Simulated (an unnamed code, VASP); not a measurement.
**Ge: VASP beside the unnamed code**

```
Ge
1.0
     1.78539   -5.66363    0.00000
     1.78539    5.66363    0.00000
     0.00000    0.00000    4.72509
Ge
4
Cartesian
  1.7854 4.5536 4.2998
  1.7854 -1.1101 2.7878
  1.7854 -4.5536 0.4253
  1.7854 1.1101 1.9373
```

Alike in both runs: task relaxation of cell and atoms; functional PBEsol; k mesh 6 × 6 × 4; occupations gaussian, width 0.1 eV; no spin polarisation.

```csv
,VASP,unnamed code
version,VASP 6.6.1,unnamed code
potentials or method,"VASP PAW PBE potentials, release 64 (Ge_d)","scalar-relativistic, plane waves, PAW"
plane-wave cutoff (eV),600,420
valence electrons in the cell,56,56
```

The unnamed code gave:

* gap on the k mesh at the Fermi level, each at its own relaxed structure (eV): none
* relaxed volume (Å³/atom): 18.72
* relaxed length of the cell vector where the two differ most in proportion (Å): 4.574

Task: What did VASP give for the same quantities?

Result: gap on the k mesh at the Fermi level, each at its own relaxed structure (eV): none; relaxed volume (Å³/atom): 20.23; relaxed length of the cell vector where the two differ most in proportion (Å): 3.917.

VASP's potentials were made for PBE, not for PBEsol. A gap of «none» marks a metal or a gap that the smearing closes. One of these differences is far larger than is usual between the two programs; its cause wasn't traced.

Noted on VASP's run: the volume moved by over 15 %.
